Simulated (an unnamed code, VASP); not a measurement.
## Sn in VASP and in the unnamed code

```
Sn
1.0
     4.69147    0.00000    0.00000
    -2.34574    4.06293    0.00000
     0.00000    0.00000    7.71093
Sn
4
Cartesian
  0.0000 0.0000 0.0006
  0.0000 0.0000 2.8910
  0.0000 2.7086 3.8560
  0.0000 2.7086 6.7465
```

Alike in both runs: functional PBE; k mesh 12 × 12 × 6; occupations gaussian, width 0.1 eV; no spin polarisation.

The unnamed code relaxed the structure, and its values are those at the end. VASP's run is a single point on that final structure, the one shown.

|  | VASP | unnamed code |
| --- | --- | --- |
| version | VASP 6.6.1 | unnamed code |
| potentials or method | VASP PAW PBE potentials, release 64 (Sn_d) | scalar-relativistic, plane waves, PAW |
| plane-wave cutoff (eV) | 520 | 420 |
| valence electrons in the cell | 56 | 56 |

```tsv
	VASP	unnamed code	unnamed code less VASP
gap on the k mesh at the Fermi level (eV)	none	none	-
pressure (GPa)	0.0	0.0	+0.05
```

A gap of «none» marks a metal or a gap that the smearing closes.

Run times:

|  | VASP | unnamed code |
| --- | --- | --- |
| wall time | not given | 105 s |
| run on | 1 core | 1 thread |
| processor | Intel Xeon Platinum 8488C (Sapphire Rapids) | Arm Neoverse V2 |
| launch command | `mpirun -np 1 vasp_std > vasp.out` | `dft run input.yaml --threads 1 --pin off --max-ram 2560MiB --backend cpu --events-out ev --progress --plain --runs-dir out` |

Each run was timed once on a host shared with other jobs, which can slow it. The unnamed code's time covers its whole relaxation, of 5 steps. The unnamed code was a development build. These times show the scale of the cost.
